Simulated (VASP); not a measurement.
# O (Pm-3m) in VASP: further runs

The runs below take O through single point, with PBE.

All numbers are computed with VASP 6.6.1; they aren't measurements. Logs are shortened: lines on timing, memory, paths and dates and some standing lists are left out, and cuts for length are marked.

## (1) The cell of the first run

The structure is cubic, space group Pm-3m (No. 221). Conventional cell: a = 1.997 Å, b = 1.997 Å, c = 1.997 Å, α = 90.00°, β = 90.00°, γ = 90.00°. Within 2.6 Å of O (site symmetry m-3m) lie 6 O at 2.00 Å.

## (2) Single point, PBE

The input, INCAR:

```
SYSTEM = O
PREC = Accurate
ENCUT = 520
EDIFF = 1E-6
ISMEAR = -1
SIGMA = 0.03
LREAL = .FALSE.
LASPH = .TRUE.
NELM = 60
ALGO = Normal
ISIF = 2
LWAVE = .FALSE.
LCHARG = .TRUE.
GGA = PE
LELF = .TRUE.
LVHAR = .TRUE.
NBANDS = 9
```

The input, KPOINTS:

```
Automatic mesh
0
G
  18 18 18
  0 0 0
```

The input, POSCAR:

```
O
1.0
    1.9971396344      0.0000000000      0.0000000000
    0.0000000000      1.9971396344      0.0000000000
    0.0000000000      0.0000000000      1.9971396344
O
1
Direct
    0.0000000000      0.0000000000      0.0000000000
```

Potentials or basis: VASP PAW PBE potentials, release 64 (O).

Run with:

```bash
$ cat potpaw_PBE.64/O/POTCAR > POTCAR
$ mpirun -np 1 vasp_std > vasp.out
```

OUTCAR:

```text
SYSTEM = O
   PREC = Accurate
   ENCUT = 520
   EDIFF = 1E-6
   ISMEAR = -1
   LREAL = .FALSE.
   LASPH = .TRUE.
   NELM = 60
   ISIF = 2
   GGA = PE

 ion  position               nearest neighbor table
   1  0.000  0.000  0.000-

  LATTYP: Found a simple cubic cell.
 ALAT       =     1.9971396344

  Lattice vectors:

 A1 = (   1.9971396344,   0.0000000000,   0.0000000000)
 A2 = (   0.0000000000,   1.9971396344,   0.0000000000)
 A3 = (   0.0000000000,   0.0000000000,   1.9971396344)

Analysis of symmetry for initial positions (statically):
=====================================================================
 Subroutine PRICEL returns:
 Original cell was already a primitive cell.

 Routine SETGRP: Setting up the symmetry group for a
 simple cubic supercell.

 Subroutine GETGRP returns: Found 48 space group operations
 (whereof 48 operations were pure point group operations)
 out of a pool of 48 trial point group operations.

The static configuration has the point symmetry O_h .

Analysis of symmetry for dynamics (positions and initial velocities):
=====================================================================
 Subroutine PRICEL returns:
 Original cell was already a primitive cell.

 Routine SETGRP: Setting up the symmetry group for a
 simple cubic supercell.

 Subroutine GETGRP returns: Found 48 space group operations
 (whereof 48 operations were pure point group operations)
 out of a pool of 48 trial point group operations.

The dynamic configuration has the point symmetry O_h .

 Subroutine INISYM returns: Found 48 space group operations
 (whereof 48 operations are pure point group operations),
 and found     1 'primitive' translations

----------------------------------------------------------------------------------------

                                     Primitive cell

  volume of cell :       7.9657

  direct lattice vectors                    reciprocal lattice vectors
     1.997139634  0.000000000  0.000000000     0.500716116  0.000000000  0.000000000
     0.000000000  1.997139634  0.000000000     0.000000000  0.500716116  0.000000000
     0.000000000  0.000000000  1.997139634     0.000000000  0.000000000  0.500716116

  length of vectors
     1.997139634  1.997139634  1.997139634     0.500716116  0.500716116  0.500716116

  position of ions in fractional coordinates (direct lattice)
     0.000000000  0.000000000  0.000000000

  ion indices of the primitive-cell ions
   primitive index   ion index
                 1           1

----------------------------------------------------------------------------------------

 KPOINTS: Automatic mesh

Automatic generation of k-mesh.
 Grid dimensions read from file:
 generate k-points for:   18   18   18

 Generating k-lattice:

  Cartesian coordinates                     Fractional coordinates (reciprocal lattice)
     0.027817562  0.000000000  0.000000000     0.055555556  0.000000000  0.000000000
     0.000000000  0.027817562  0.000000000     0.000000000  0.055555556  0.000000000
     0.000000000  0.000000000  0.027817562     0.000000000  0.000000000  0.055555556

  Length of vectors
     0.027817562  0.027817562  0.027817562

  Shift w.r.t. Gamma in fractional coordinates (k-lattice)
     0.000000000  0.000000000  0.000000000

 Subroutine IBZKPT returns following result:
 ===========================================

 Found    220 irreducible k-points:

 Following reciprocal coordinates:
            Coordinates               Weight
  0.000000  0.000000  0.000000      1.000000
  0.055556  0.000000  0.000000      6.000000
  0.111111  0.000000  0.000000      6.000000
  0.166667  0.000000  0.000000      6.000000
  0.222222  0.000000  0.000000      6.000000
  0.277778  0.000000  0.000000      6.000000
[... 16 lines left out ...]
  0.277778  0.111111  0.000000     24.000000
  0.333333  0.111111  0.000000     24.000000
 [... further k-points ...]
   k-points           NKPTS =    220   k-points in BZ     NKDIM =    220   number of bands    NBANDS=      9
   number of dos      NEDOS =    301   number of ions     NIONS =      1
   total plane-waves  NPLWV =   4096
   dimension x,y,z NGX =    16 NGY =   16 NGZ =   16
   dimension x,y,z NGXF=    32 NGYF=   32 NGZF=   32
   ions per type =               1
   NGX,Y,Z   is equivalent  to a cutoff of  13.32, 13.32, 13.32 a.u.
   NGXF,Y,Z  is equivalent  to a cutoff of  26.64, 26.64, 26.64 a.u.
 SYSTEM =  O
   PREC   = accura    normal or accurate (medium, high low for compatibility)
   ISTART =      0    job   : 0-new  1-cont  2-samecut
   ICHARG =      2    charge: 1-file 2-atom 10-const
   ISPIN  =      1    spin polarized calculation?
   LNONCOLLINEAR =      F non collinear calculations
   LSORBIT =      F    spin-orbit coupling
   LASPH  =      T    aspherical Exc in radial PAW
   ENCUT  =  520.0 eV  38.22 Ry    6.18 a.u.   3.71  3.71  3.71*2*pi/ulx,y,z
   NELM   =     60;   NELMIN=  2; NELMDL= -5     # of ELM steps
   EDIFF  = 0.1E-05   stopping-criterion for ELM
   LREAL  =      F    real-space projection
   EDIFFG = 0.1E-04   stopping-criterion for IOM
   NSW    =      0    number of steps for IOM
   IBRION =     -1    ionic relax: 0-MD 1-quasi-New 2-CG
   NFREE  =      0    steps in history (QN), initial steepest desc. (CG)
   ISIF   =      2    stress and relaxation
   ISYM   =      2    0-nonsym 1-usesym 2-fastsym
   POTIM  = 0.5000    time-step for ionic-motion
   TEBEG  =    0.0;   TEEND  =   0.0 temperature during run
   PSTRESS=    0.0 pullay stress
   NELECT =       6.0000    total number of electrons
   NUPDOWN=      -1.0000    fix difference up-down
   EMIN   =  10.00;   EMAX   =-10.00  energy-range for DOS
   EFERMI =   0.00;   METHOD = LEGACY
   ISMEAR =    -1;   SIGMA  =   0.03  broadening in eV -4-tet -1-fermi 0-gaus
   EFERMI_NEDOS =   21; number of points for ismear=-14 and -15
   IALGO  =     38    algorithm
   IMIX   =      4    mixing-type and parameters
     AMIX     =   0.40;   BMIX     =  1.00
     AMIX_MAG =   1.60;   BMIX_MAG =  1.00
  volume/ion in A,a.u.               =       7.97        53.76
  Fermi-wavevector in a.u.,A,eV,Ry     =   1.489533  2.814809 30.187366  2.218709
  Thomas-Fermi vector in A             =   2.602429
   LORBIT       =      0    0 simple, 1 ext, 2 COOP (PROOUT), +10 PAW based schemes
   GGA     = PE    functional components
   LHFCALC =     F    Hartree Fock is set to
   AEXX    =    0.0000 exact exchange contribution
   IVDW    =     0    specifies the selected vdW correction
   LEPSILON=     F    determine dielectric tensor
   LRPA    =     F    only Hartree local field effects (RPA)
 non-spin polarized calculation
  energy-cutoff  :      520.00
  volume of cell :        7.97
 maximum number of plane-waves:       228
 NGX is ok and might be reduce to    16
   NGX =  7   NGY =  7   NGZ =  7

 number of electron       6.0000000 magnetization

 Free energy of the ion-electron system (eV)
  ---------------------------------------------------
  ext. energy  EPLUGINS =         0.00000000
  ---------------------------------------------------
  free energy    TOTEN  =        -3.11634898 eV

  energy without entropy =       -3.11405868  energy(sigma->0) =       -3.11520383

 E-fermi :   2.5810     XC(G=0): -11.8781

 val. band max:        2.5641750421   @ k =   0.4444   0.3889   0.2222
 cond. band min:       2.5875668438   @ k =   0.3889   0.1667   0.1111
 fundamental gap:      0.0233918017
 Fermi energy:         2.5810458605

 k-point     1 :       0.0000    0.0000    0.0000
  band No.  band energies     occupation
      1     -19.5950      2.00000
      2       3.6250      0.00000
      3       3.6250      0.00000
      4       3.6250      0.00000
      5      18.4869      0.00000
      6      29.6272      0.00000
      7      29.6272      0.00000
      8      47.0859      0.00000
      9      47.0859      0.00000

 k-point     2 :       0.0556    0.0000    0.0000
  band No.  band energies     occupation
      1     -19.5230      2.00000
      2       3.3037      0.00000
      3       3.6523      0.00000
      4       3.6523      0.00000
      5      18.6292      0.00000
      6      29.7321      0.00000
      7      29.7964      0.00000
      8      46.8578      0.00000
      9      46.8726      0.00000

 k-point     3 :       0.1111    0.0000    0.0000
  band No.  band energies     occupation
      1     -19.3080      2.00000
      2       2.4173      1.99153
      3       3.7322      0.00000
      4       3.7322      0.00000
      5      19.0187      0.00000
      6      30.0464      0.00000
      7      30.2095      0.00000
      8      46.2278      0.00000
      9      46.2278      0.00000

 k-point     4 :       0.1667    0.0000    0.0000
  band No.  band energies     occupation
      1     -18.9594      2.00000
      2       1.1405      2.00000
      3       3.8561      0.00000
      4       3.8561      0.00000
      5      19.5823      0.00000
      6      30.5645      0.00000
      7      30.6197      0.00000
      8      45.2610      0.00000
      9      45.2610      0.00000

 k-point     5 :       0.2222    0.0000    0.0000
  band No.  band energies     occupation
      1     -18.4934      2.00000
      2      -0.3380      2.00000
      3       4.0114      0.00000
      4       4.0114      0.00000
      5      20.2614      0.00000
      6      30.7461      0.00000
      7      31.2764      0.00000
      8      44.1126      0.00000
      9      44.1126      0.00000

 k-point     6 :       0.2778    0.0000    0.0000
  band No.  band energies     occupation
      1     -17.9391      2.00000
      2      -1.8560      2.00000
      3       4.1805      0.00000
      4       4.1805      0.00000
      5      21.0218      0.00000
      6      30.4505      0.00000
      7      32.1607      0.00000
      8      42.9405      0.00000
      9      42.9405      0.00000
[... 169 lines left out ...]
 k-point    21 :       0.1667    0.1111    0.0000
  band No.  band energies     occupation
      1     -18.6760      2.00000
      2       1.2980      2.00000
      3       2.7122      0.02494
      4       3.9597      0.00000
      5      19.9646      0.00000
      6      30.8205      0.00000
      7      31.1990      0.00000
      8      42.9249      0.00000
      9      45.0776      0.00000

 k-point    22 :       0.2222    0.1111    0.0000
  band No.  band energies     occupation
      1     -18.2135      2.00000
      2      -0.1551      2.00000
      3       2.9086      0.00004
      4       4.1123      0.00000
      5      20.5279      0.00000
      6      30.9775      0.00000
      7      31.7315      0.00000
      8      41.9222      0.00000
      9      44.1846      0.00000

 k-point    23 :       0.2778    0.1111    0.0000
  band No.  band energies     occupation
      1     -17.6639      2.00000
      2      -1.6510      2.00000
      3       3.1248      0.00000
      4       4.2782      0.00000
      5      21.1335      0.00000
      6      30.6622      0.00000
      7      32.4619      0.00000
      8      40.9749      0.00000
      9      43.1803      0.00000

 k-point    24 :       0.3333    0.1111    0.0000
  band No.  band energies     occupation
      1     -17.0743      2.00000
      2      -3.0506      2.00000
      3       3.3350      0.00000
      4       4.4379      0.00000
      5      21.7478      0.00000
      6      30.0208      0.00000
      7      33.3525      0.00000
      8      39.9654      0.00000
      9      42.2277      0.00000

 [... further k-points ...]

------------------------ aborting loop because EDIFF is reached ----------------------------------------

  FORCE on cell =-STRESS in cart. coord.  units (eV):
  Direction    XX          YY          ZZ          XY          YZ          ZX
  --------------------------------------------------------------------------------------
  -------------------------------------------------------------------------------------
  Total       -0.0182656     -0.0182656     -0.0182656      0.0000000      0.0000000     -0.0000000
  in kB       -3.6738401     -3.6738401     -3.6738401      0.0000000      0.0000000     -0.0000000
  external PRESSURE =      -3.6738401 kB  Pullay stress =       0.0000000 kB

 VOLUME and BASIS-vectors are now :
 -----------------------------------------------------------------------------
  energy-cutoff  :      520.00
  volume of cell :        7.97
      direct lattice vectors                 reciprocal lattice vectors
     1.997139634  0.000000000  0.000000000     0.500716116  0.000000000  0.000000000
     0.000000000  1.997139634  0.000000000     0.000000000  0.500716116  0.000000000
     0.000000000  0.000000000  1.997139634     0.000000000  0.000000000  0.500716116

 POSITION                                       TOTAL-FORCE (eV/Angst)
 -----------------------------------------------------------------------------------
      0.00000      0.00000      0.00000         0.000000      0.000000      0.000000
 -----------------------------------------------------------------------------------
    total drift:                               -0.000000      0.000000      0.000000

  FREE ENERGIE OF THE ION-ELECTRON SYSTEM (eV)
  ---------------------------------------------------
  free  energy   TOTEN  =        -3.1163489828 eV

  energy  without entropy=       -3.1140586828  energy(sigma->0) =       -3.11520383
```

It took 3 s on 1 thread of Intel Xeon 6975P-C (Granite Rapids), shared host; peak memory 0.12 GiB.

Results:

```
Free energy            : -3.1163 eV
Pressure               : -0.4 GPa
Band gap on the k mesh : zero (band 3 reaches 4.60 eV, above the bottom of band 4 at -0.98 eV)
```

Levels at points of the mesh, in eV from the Fermi level:
```tsv
k point	band 1	band 2	band 3	band 4	band 5	band 6	band 7
(0.00, 0.00, 0.00)	-22.18	1.04	1.04	1.04	15.91	27.05	27.05
(0.50, 0.00, 0.00)	-18.79	-8.13	2.02	2.02	21.05	25.35	32.93
(0.50, 0.50, 0.00)	-15.84	-5.51	-5.51	2.82	13.58	30.84	30.84
(0.50, 0.50, 0.50)	-13.20	-3.56	-3.56	-3.56	20.83	20.83	20.83
```

## (3) Single point, PBE (volume scaled by 0.96)

The input, INCAR:

```
SYSTEM = O
PREC = Accurate
ENCUT = 520
EDIFF = 1E-6
ISMEAR = -1
SIGMA = 0.03
LREAL = .FALSE.
LASPH = .TRUE.
NELM = 100
ALGO = Normal
ISIF = 2
LWAVE = .FALSE.
LCHARG = .FALSE.
GGA = PE
NBANDS = 9
```

The input, KPOINTS:

```
regular mesh
0
G
  18 18 18
  0 0 0
```

The input, POSCAR:

```
O
1.0
    1.9701479522      0.0000000000      0.0000000000
    0.0000000000      1.9701479522      0.0000000000
    0.0000000000      0.0000000000      1.9701479522
O
1
Direct
    0.0000000000      0.0000000000      0.0000000000
```

Potentials or basis: VASP PAW PBE potentials, release 64 (O).

Run with:

```bash
$ cat potpaw_PBE.64/O/POTCAR > POTCAR
$ mpirun -np 1 vasp_std > vasp.out
```

Wall time 2.7 s (1 thread of Intel Xeon 6975P-C (Granite Rapids), shared host); peak memory 0.12 GiB.

Results (log left out):

* Free energy: -3.1087 eV
* Pressure: 7.3 GPa
* Band gap on the k mesh: zero (band 3 reaches 5.27 eV, above the bottom of band 4 at -0.61 eV)

Levels at points of the mesh, in eV from the Fermi level:
| k point | band 1 | band 2 | band 3 | band 4 | band 5 | band 6 | band 7 |
| --- | --- | --- | --- | --- | --- | --- | --- |
| (0.00, 0.00, 0.00) | -22.68 | 1.08 | 1.08 | 1.08 | 16.39 | 27.31 | 27.31 |
| (0.50, 0.00, 0.00) | -19.06 | -8.59 | 2.12 | 2.12 | 21.46 | 26.03 | 33.36 |
| (0.50, 0.50, 0.00) | -15.88 | -5.82 | -5.82 | 2.97 | 13.46 | 31.54 | 31.54 |
| (0.50, 0.50, 0.50) | -13.05 | -3.76 | -3.76 | -3.76 | 20.92 | 20.92 | 20.92 |
